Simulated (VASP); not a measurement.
# VSi (Pm-3m) in VASP: single point with PBE

Aim: the single point of VSi with PBE.

Program: VASP 6.6.1. These are calculated values, not measurements. Logs are shortened: lines on timing, memory, paths and dates and some standing lists are left out, and cuts for length are marked.

### 1 The cell of the first run

Symmetry: Pm-3m, No. 221, cubic system. Conventional cell: a = 2.972 Å, b = 2.972 Å, c = 2.972 Å, α = 90.00°, β = 90.00°, γ = 90.00°. Within 3.4 Å of V (site symmetry m-3m) lie 8 Si at 2.57 Å and 6 V at 2.97 Å. Si (site symmetry m-3m) has 8 V at 2.57 Å and 6 Si at 2.97 Å within 3.4 Å.

### 2 Single point, PBE

INCAR

```
SYSTEM = VSi
ALGO = Normal ; EDIFF = 1E-6
ENCUT = 520 ; GGA = PE
ISIF = 2 ; ISMEAR = 0
LASPH = .True. ; LCHARG = .False.
LREAL = .False. ; LWAVE = .False.
NBANDS = 16 ; NELM = 100
PREC = Accurate ; SIGMA = 0.1
```

KPOINTS

```
k-points
0
Gamma
  14 14 14
  0 0 0
```

POSCAR

```
VSi
1.0
    2.9720625171      0.0000000000      0.0000000000
    0.0000000000      2.9720625171      0.0000000000
    0.0000000000      0.0000000000      2.9720625171
V Si
1 1
Direct
    0.5000000000      0.5000000000      0.5000000000
    0.0000000000      0.0000000000      0.0000000000
```

Potentials or basis: VASP PAW PBE potentials, release 64 (V_sv, Si).

The run is started by

```bash
$ cat potpaw_PBE.64/V_sv/POTCAR potpaw_PBE.64/Si/POTCAR > POTCAR
$ mpirun -np 1 vasp_std > vasp.out
```

OUTCAR:

```text
SYSTEM = VSi
   EDIFF = 1E-6
   ENCUT = 520
   GGA = PE
   ISIF = 2
   ISMEAR = 0
   LASPH = .True.
   LREAL = .False.
   NELM = 100
   PREC = Accurate

 ion  position               nearest neighbor table
   1  0.500  0.500  0.500-   2 2.57   2 2.57   2 2.57   2 2.57   2 2.57   2 2.57   2 2.57   2 2.57

   2  0.000  0.000  0.000-   1 2.57   1 2.57   1 2.57   1 2.57   1 2.57   1 2.57   1 2.57   1 2.57

  LATTYP: Found a simple cubic cell.
 ALAT       =     2.9720625171

  Lattice vectors:

 A1 = (   2.9720625171,   0.0000000000,   0.0000000000)
 A2 = (   0.0000000000,   2.9720625171,   0.0000000000)
 A3 = (   0.0000000000,   0.0000000000,   2.9720625171)

Analysis of symmetry for initial positions (statically):
=====================================================================
 Subroutine PRICEL returns:
 Original cell was already a primitive cell.

 Routine SETGRP: Setting up the symmetry group for a
 simple cubic supercell.

 Subroutine GETGRP returns: Found 48 space group operations
 (whereof 48 operations were pure point group operations)
 out of a pool of 48 trial point group operations.

The static configuration has the point symmetry O_h .

Analysis of symmetry for dynamics (positions and initial velocities):
=====================================================================
 Subroutine PRICEL returns:
 Original cell was already a primitive cell.

 Routine SETGRP: Setting up the symmetry group for a
 simple cubic supercell.

 Subroutine GETGRP returns: Found 48 space group operations
 (whereof 48 operations were pure point group operations)
 out of a pool of 48 trial point group operations.

The dynamic configuration has the point symmetry O_h .

 Subroutine INISYM returns: Found 48 space group operations
 (whereof 48 operations are pure point group operations),
 and found     1 'primitive' translations

----------------------------------------------------------------------------------------

                                     Primitive cell

  volume of cell :      26.2527

  direct lattice vectors                    reciprocal lattice vectors
     2.972062517  0.000000000  0.000000000     0.336466677  0.000000000  0.000000000
     0.000000000  2.972062517  0.000000000     0.000000000  0.336466677  0.000000000
     0.000000000  0.000000000  2.972062517     0.000000000  0.000000000  0.336466677

  length of vectors
     2.972062517  2.972062517  2.972062517     0.336466677  0.336466677  0.336466677

  position of ions in fractional coordinates (direct lattice)
     0.500000000  0.500000000  0.500000000
     0.000000000  0.000000000  0.000000000

  ion indices of the primitive-cell ions
[... 79 lines left out ...]
   IBRION =     -1    ionic relax: 0-MD 1-quasi-New 2-CG
   NFREE  =      0    steps in history (QN), initial steepest desc. (CG)
   ISIF   =      2    stress and relaxation
   ISYM   =      2    0-nonsym 1-usesym 2-fastsym
   POTIM  = 0.5000    time-step for ionic-motion
   TEBEG  =    0.0;   TEEND  =   0.0 temperature during run
   PSTRESS=    0.0 pullay stress
   NELECT =      17.0000    total number of electrons
   NUPDOWN=      -1.0000    fix difference up-down
   EMIN   =  10.00;   EMAX   =-10.00  energy-range for DOS
   EFERMI =   0.00;   METHOD = LEGACY
   ISMEAR =     0;   SIGMA  =   0.10  broadening in eV -4-tet -1-fermi 0-gaus
   EFERMI_NEDOS =   21; number of points for ismear=-14 and -15
   IALGO  =     38    algorithm
   IMIX   =      4    mixing-type and parameters
     AMIX     =   0.40;   BMIX     =  1.00
     AMIX_MAG =   1.60;   BMIX_MAG =  1.00
  volume/ion in A,a.u.               =      13.13        88.58
  Fermi-wavevector in a.u.,A,eV,Ry     =   1.416337  2.676488 27.293421  2.006010
  Thomas-Fermi vector in A             =   2.537682
   LORBIT       =      0    0 simple, 1 ext, 2 COOP (PROOUT), +10 PAW based schemes
   GGA     = PE    functional components
   LHFCALC =     F    Hartree Fock is set to
   AEXX    =    0.0000 exact exchange contribution
   IVDW    =     0    specifies the selected vdW correction
   LEPSILON=     F    determine dielectric tensor
   LRPA    =     F    only Hartree local field effects (RPA)
 non-spin polarized calculation
 Gauss-broadening in eV      SIGMA  =   0.10
  energy-cutoff  :      520.00
  volume of cell :       26.25
 maximum number of plane-waves:       739
 NGX is ok and might be reduce to    24
   NGX = 11   NGY = 11   NGZ = 11

 number of electron      17.0000002 magnetization

 Free energy of the ion-electron system (eV)
  ---------------------------------------------------
  ext. energy  EPLUGINS =         0.00000000
  ---------------------------------------------------
  free energy    TOTEN  =       -14.65775112 eV

  energy without entropy =      -14.64597105  energy(sigma->0) =      -14.65186109

 E-fermi :  10.7515     XC(G=0): -12.3037

 val. band max:       10.7514823657   @ k =   0.2857   0.2143   0.0000
 cond. band min:      10.7679016724   @ k =   0.4286   0.3571   0.0000
 fundamental gap:      0.0164193068
 Fermi energy:        10.7515328131

 k-point     1 :       0.0000    0.0000    0.0000
  band No.  band energies     occupation
      1     -53.1180      2.00000
      2     -26.9092      2.00000
      3     -26.9092      2.00000
      4     -26.9092      2.00000
      5      -1.2623      2.00000
      6       8.6670      2.00000
[... 433 lines left out ...]
      3     -26.9694      2.00000
      4     -26.8874      2.00000
      5       1.3937      2.00000
      6       6.0425      2.00000
[... 8 lines left out ...]
     15      20.4290      0.00000
     16      22.9857      0.00000

 [... further k-points ...]

------------------------ aborting loop because EDIFF is reached ----------------------------------------

  FORCE on cell =-STRESS in cart. coord.  units (eV):
  Direction    XX          YY          ZZ          XY          YZ          ZX
  --------------------------------------------------------------------------------------
  -------------------------------------------------------------------------------------
  Total        0.0094472      0.0094472      0.0094472      0.0000000      0.0000000      0.0000000
  in kB        0.5765515      0.5765515      0.5765515      0.0000000      0.0000000      0.0000000
  external PRESSURE =       0.5765515 kB  Pullay stress =       0.0000000 kB

 VOLUME and BASIS-vectors are now :
 -----------------------------------------------------------------------------
  energy-cutoff  :      520.00
  volume of cell :       26.25
      direct lattice vectors                 reciprocal lattice vectors
     2.972062517  0.000000000  0.000000000     0.336466677  0.000000000  0.000000000
     0.000000000  2.972062517  0.000000000     0.000000000  0.336466677  0.000000000
     0.000000000  0.000000000  2.972062517     0.000000000  0.000000000  0.336466677

 POSITION                                       TOTAL-FORCE (eV/Angst)
 -----------------------------------------------------------------------------------
      1.48603      1.48603      1.48603         0.000000      0.000000      0.000000
      0.00000      0.00000      0.00000         0.000000      0.000000      0.000000
 -----------------------------------------------------------------------------------
    total drift:                                0.000000     -0.000000     -0.000000

  FREE ENERGIE OF THE ION-ELECTRON SYSTEM (eV)
  ---------------------------------------------------
  free  energy   TOTEN  =       -14.6577511246 eV

  energy  without entropy=      -14.6459710483  energy(sigma->0) =      -14.65186109
```

OSZICAR:

```text
N       E                     dE             d eps       ncg     rms          rms(c)
DAV:   1     0.138416972422E+03    0.13842E+03   -0.95368E+03  3928   0.105E+03
DAV:   2    -0.138641289423E+02   -0.15228E+03   -0.14744E+03  4168   0.328E+02
DAV:   3    -0.168374908038E+02   -0.29734E+01   -0.29392E+01  4616   0.502E+01
DAV:   4    -0.168595060662E+02   -0.22015E-01   -0.22011E-01  4296   0.466E+00
DAV:   5    -0.168598431741E+02   -0.33711E-03   -0.33710E-03  4768   0.557E-01    0.209E+01
DAV:   6    -0.156599903932E+02    0.11999E+01   -0.12807E+01  3960   0.422E+01    0.790E+00
DAV:   7    -0.147065211615E+02    0.95347E+00   -0.36733E+00  3968   0.225E+01    0.483E+00
DAV:   8    -0.146614428441E+02    0.45078E-01   -0.17839E-01  3904   0.447E+00    0.633E-01
DAV:   9    -0.146577664040E+02    0.36764E-02   -0.11299E-02  4528   0.131E+00    0.281E-01
DAV:  10    -0.146577641101E+02    0.22939E-05   -0.53940E-04  4144   0.220E-01    0.108E-01
DAV:  11    -0.146577530456E+02    0.11065E-04   -0.25919E-05  4464   0.410E-02    0.103E-02
DAV:  12    -0.146577513827E+02    0.16628E-05   -0.44656E-06  4184   0.257E-02    0.771E-03
DAV:  13    -0.146577511246E+02    0.25812E-06   -0.30540E-07  2176   0.697E-03
   1 F= -.14657751E+02 E0= -.14651861E+02  d E =-.117801E-01
```

stdout:

```text
POSCAR found type information on POSCAR V Si
 POSCAR found :  2 types and       2 ions
 scaLAPACK will be used
 LDA part: xc-table for (Slater+PW92), standard interpolation
 POSCAR, INCAR and KPOINTS ok, starting setup
 FFT: planning ... GRIDC
 FFT: planning ... GRID_SOFT
 FFT: planning ... GRID
 WAVECAR not read
 entering main loop
```

It took 21 s on 1 thread of Intel Xeon Platinum 8488C (Sapphire Rapids), shared host; peak memory 0.17 GiB.

Results:

```yaml
Free_energy: -14.6578 eV
Pressure: 0.1 GPa
```
